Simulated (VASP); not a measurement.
Set up this calculation in VASP 6.6.1, as the native input.

```
Task                   : electric field gradients
Functional             : PBE
Potentials or basis    : VASP PAW PBE potentials, release 64 (Ta_pv)
Cutoff                 : 400 eV
k mesh                 : 13 × 13 × 13, shifted
Occupations            : fermi-dirac, width 0.03 eV
Spin                   : collinear spin, zero start
Starting moments       : [0.0] μB
Dipole correction      : no
Further INCAR settings : ALGO = Normal; EDIFF = 1e-08; NBANDS = 16
```

The structure of Ta lies in POSCAR:

```
Ta
1.0
    2.7596491006      0.0000000000      0.0000000000
    0.0000000000      2.7596491006      0.0000000000
    0.0000000000      0.0000000000      2.7596491006
Ta
1
Direct
    0.0000000000      0.0000000000      0.0000000000
```

These files were run (other wordings do the same):

INCAR

```
SYSTEM = Ta
PREC = Accurate
ENCUT = 400
EDIFF = 1E-8
ISMEAR = -1
SIGMA = 0.03
LREAL = .FALSE.
LASPH = .TRUE.
NELM = 200
ALGO = Normal
ISIF = 2
LWAVE = .FALSE.
LCHARG = .FALSE.
ISPIN = 2
MAGMOM = 0
LORBIT = 11
LMAXMIX = 4
GGA = PE
LEFG = .TRUE.
NBANDS = 16
GGA_COMPAT = .FALSE.
```

KPOINTS

```
Automatic mesh
0
Gamma
  13 13 13
  0.5 0.5 0.5
```

Potentials or basis: VASP PAW PBE potentials, release 64 (Ta_pv).

The run is started by

```console
$ cat potpaw_PBE.64/Ta_pv/POTCAR > POTCAR
$ mpirun -np 1 vasp_std > vasp.out
```

It gave:

```json
{
  "Pressure": "-1.8 GPa",
  "Net moment": "0.00 μB per cell",
  "Valence electrons inside the program's atomic spheres": "Ta 8.93"
}
```

Caveat: without QUAD_EFG the Cq values of the log hold for a quadrupole moment of 1 mb, not for the nuclei.

Run time: 17 s on 1 thread of Intel(R) Xeon(R) Platinum 8375C CPU @ 2.90GHz (Ice Lake) (shared host), peak memory 0.14 GiB.
